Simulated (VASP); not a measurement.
The system is Cs.

```xyz
2
Lattice="0.0000 5.2550 5.2550 5.2550 0.0000 5.2550 5.2550 5.2550 0.0000" Properties=species:S:1:pos:R:3 pbc="T T T"
Cs    0.0000    0.0000    0.0000
Cs    2.6275    2.6275    2.6275
```

This isn't the form of Cs at room conditions, which is bcc.

| Item | Value |
| --- | --- |
| Program | VASP 6.6.1 |
| Task | relaxation of cell and atoms |
| Functional | PBEsol |
| Potentials or basis | VASP PAW PBE potentials, release 64 (Cs_sv) |
| Cutoff | 600 eV |
| k mesh | 4 × 4 × 4 |
| Occupations | fermi-dirac, width 0.05 eV |
| Spin | no spin polarisation |

At the start: pressure 0.1 GPa; volume 145.12 Å³/atom.

**Question.** How do energy, volume and symmetry change on relaxing?

**Answer.** Over 4 steps the energy falls by 8.1 meV/atom and the volume is 169.79 Å³/atom (+17.0 %); space group Fd-3m (No. 227, to 0.1 Å) before and after.

Step by step:
```
step  energy change (eV)  largest force (eV/Å)  pressure (GPa)  volume (Å³)
   1              0.0000                0.0000            0.12       290.23
   2             -0.0034                0.0000            0.11       294.94
   3             -0.0111                0.0000            0.06       309.35
   4             -0.0162                0.0000           -0.01       339.57
```

Final structure:
```
Cs
1.0
     0.00000    5.53733    5.53733
     5.53733    0.00000    5.53733
     5.53733    5.53733    0.00000
Cs
2
Cartesian
  0.0000 0.0000 0.0000
  2.7687 2.7687 2.7687
```

Caveat: the volume moved by over 15 % at a fixed basis, so the end points are rough; the PAW data sets were made with another functional, which shifts forces and pressure a little.

Cost: the PBEsol cell relaxation behind this (2 atoms in its input) took 2.5 min of wall time on one MPI rank of Intel Xeon 6975P-C (Granite Rapids). The command was `mpirun -np 1 vasp_std > vasp.out`. The host was shared with other jobs.
